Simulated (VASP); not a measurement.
Write the native input for VASP 6.6.1 that does the following.

```
Task                   : single point
Functional             : PBEsol
Potentials or basis    : VASP PAW PBE potentials, release 64 (Ir, Mo_sv)
Cutoff                 : 520 eV
k mesh                 : 11 × 11 × 11
Occupations            : fermi-dirac, width 0.05 eV
Spin                   : no spin polarisation
Dipole correction      : no
Further INCAR settings : ALGO = Fast; EDIFF = 1e-06; NBANDS = 33
```

The structure of MoIr4 lies in POSCAR:

```
MoIr4
1.0
    1.3575844046      0.7838017215     11.1615721858
   -1.3575844046      0.7838017215     11.1615721858
    0.0000000000     -1.5676034429     11.1615721858
Ir Mo
4 1
Direct
    0.6002483790      0.6002483790      0.6002483790
    0.1993539431      0.1993539431      0.1993539431
    0.8006460569      0.8006460569      0.8006460569
    0.3997516210      0.3997516210      0.3997516210
    0.0000000000      0.0000000000      0.0000000000
```

The input as run:

INCAR

```
SYSTEM = MoIr4
PREC     = Accurate       ! precision mode
ENCUT    = 520            ! plane-wave cutoff, eV
EDIFF    = 1E-6           ! SCF threshold, eV
ISMEAR   = -1             ! smearing method
SIGMA    = 0.05           ! smearing width, eV
LREAL    = .False.        ! projectors in reciprocal space
LASPH    = .True.         ! aspherical terms in the spheres
NELM     = 60             ! most SCF steps
ALGO     = Fast           ! electronic algorithm
ISIF     = 2              ! what is computed and relaxed
LWAVE    = .False.        ! write WAVECAR
LCHARG   = .False.        ! write CHGCAR
GGA      = PS             ! functional
NBANDS   = 33             ! bands
```

KPOINTS

```
Automatic mesh
0
Gamma
  11 11 11
  0 0 0
```

Potentials or basis: VASP PAW PBE potentials, release 64 (Ir, Mo_sv).

Run with:

```bash
$ cat potpaw_PBE.64/Ir/POTCAR potpaw_PBE.64/Mo_sv/POTCAR > POTCAR
$ mpirun -np 1 vasp_std > vasp.out
```

Results of the run:

| Property | Result |
| --- | --- |
| Pressure | 1.1 GPa |
| Largest force | 0.029 eV/Å |
| Band gap on the k mesh | zero (bands 25 and 26 overlap by 2.53 eV) |

Caveat: the PAW data sets were made with another functional, which shifts forces and pressure a little; spin-orbit coupling is left out, which moves the levels of the heavy elements.

Wall time 66 min on 1 thread of Intel(R) Xeon(R) 6975P-C (Granite Rapids), on a shared host, peak memory 1.4 GiB.
